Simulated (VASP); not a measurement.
The system is AlGa3P4.

```
CELL_PARAMETERS angstrom
3.97793 0.01166 0.06843
0.01166 3.79193 0.01669
0.19335 0.04717 10.87732
ATOMIC_POSITIONS crystal
Al 0.50558 0.51536 0.50890
Ga 0.98499 0.99104 0.74480
Ga 0.49946 0.50866 0.99827
Ga 0.98303 0.01422 0.24523
P 0.51982 0.96583 0.87617
P 0.00365 0.49296 0.12572
P 0.50911 0.00112 0.37755
P 0.99437 0.51079 0.62336
```

- Program: VASP 6.6.1
- Task: relaxation of cell and atoms
- Functional: PBE
- Potentials or basis: VASP PAW PBE potentials, release 64 (Al, Ga_d, P)
- Cutoff: 600 eV
- k mesh: 4 × 4 × 2
- Occupations: gaussian, width 0.1 eV
- Spin: no spin polarisation

At the start: pressure 3.2 GPa; volume 20.50 Å³/atom.

Q: How do energy, volume and symmetry change on relaxing?

A: Over 16 steps the energy falls by 88.0 meV/atom and the volume is 20.89 Å³/atom (+1.9 %); space group P1 (No. 1, to 0.1 Å) before, P-4m2 (No. 115, to 0.1 Å).

The path:
| step | energy change (eV) | largest force (eV/Å) | pressure (GPa) | volume (Å³) |
| --- | --- | --- | --- | --- |
| 1 | 0.0000 | 2.6326 | 3.21 | 164.02 |
| 2 | -0.5301 | 0.7735 | -2.48 | 173.70 |
| 3 | -0.5861 | 0.7913 | -1.54 | 171.09 |
| 4 | -0.6861 | 0.3024 | -0.05 | 167.32 |
| 5 | -0.6866 | 0.3046 | 0.07 | 167.05 |
| 6 | -0.6975 | 0.1084 | 0.06 | 167.03 |
| 7 | -0.6975 | 0.1081 | 0.07 | 167.03 |
| 8 | -0.7000 | 0.0807 | -0.03 | 167.22 |
| 9 | -0.7004 | 0.0860 | -0.09 | 167.35 |
| 10 | -0.7017 | 0.0623 | 0.00 | 167.14 |
| 11 | -0.7023 | 0.0670 | 0.12 | 166.89 |
| 12 | -0.7033 | 0.0461 | -0.03 | 167.22 |
| 13 | -0.7033 | 0.0519 | -0.08 | 167.31 |
| 14 | -0.7039 | 0.0380 | -0.01 | 167.17 |
| 15 | -0.7039 | 0.0396 | 0.02 | 167.12 |
| 16 | -0.7042 | 0.0209 | 0.00 | 167.15 |

Final structure:
```
Al Ga P
1.0
     3.91270    0.00037   -0.00135
     0.00074    3.91020    0.00014
    -0.00143   -0.00129   10.92505
Al Ga P
1 3 4
Direct
  0.49977 0.50137 0.49978
  0.00040 0.99958 0.75010
  0.49991 0.49886 0.00027
  0.99969 0.00050 0.24998
  0.50041 0.99875 0.87529
  0.00008 0.50002 0.12502
  0.49977 0.00124 0.37550
  0.99997 0.49967 0.62406
```

Run time: the PBE cell relaxation behind this (8 atoms in its input) took 15 min on one MPI rank of AMD EPYC 9R45 (Zen 5). Command: `mpirun -np 1 vasp_std > vasp.out`. The host was shared with other jobs.
